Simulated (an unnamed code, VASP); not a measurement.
## Two plane-wave programs on Au

```
Au
1.0
    -1.69009    1.69009    1.49563
     1.69009   -1.69009    1.49563
     1.69009    1.69009   -1.49563
Au
1
Direct
  0.50000 0.50000 0.00000
```

Alike in both runs: functional PBEsol; k mesh 8 × 8 × 8; occupations gaussian, width 0.1 eV; no spin polarisation.

The unnamed code relaxed the structure, and its values are those at the end. VASP's run is a single point on that final structure, the one shown.

|  | VASP | unnamed code |
| --- | --- | --- |
| version | VASP 6.6.1 | unnamed code |
| potentials or method | VASP PAW PBE potentials, release 64 (Au) | scalar-relativistic, plane waves, PAW |
| plane-wave cutoff (eV) | 520 | 420 |
| valence electrons in the cell | 11 | 19 |

```tsv
	VASP	unnamed code	unnamed code less VASP
gap on the k mesh at the Fermi level (eV)	none	none	-
pressure (GPa)	-0.3	0.0	+0.29
```

VASP's potentials were made for PBE, not for PBEsol. A gap of «none» marks a metal or a gap that the smearing closes. VASP's potentials hold 11 valence electrons a cell and the unnamed code's 19, so a difference there can come from the potentials and not from the codes.

Spin-orbit coupling is off throughout.
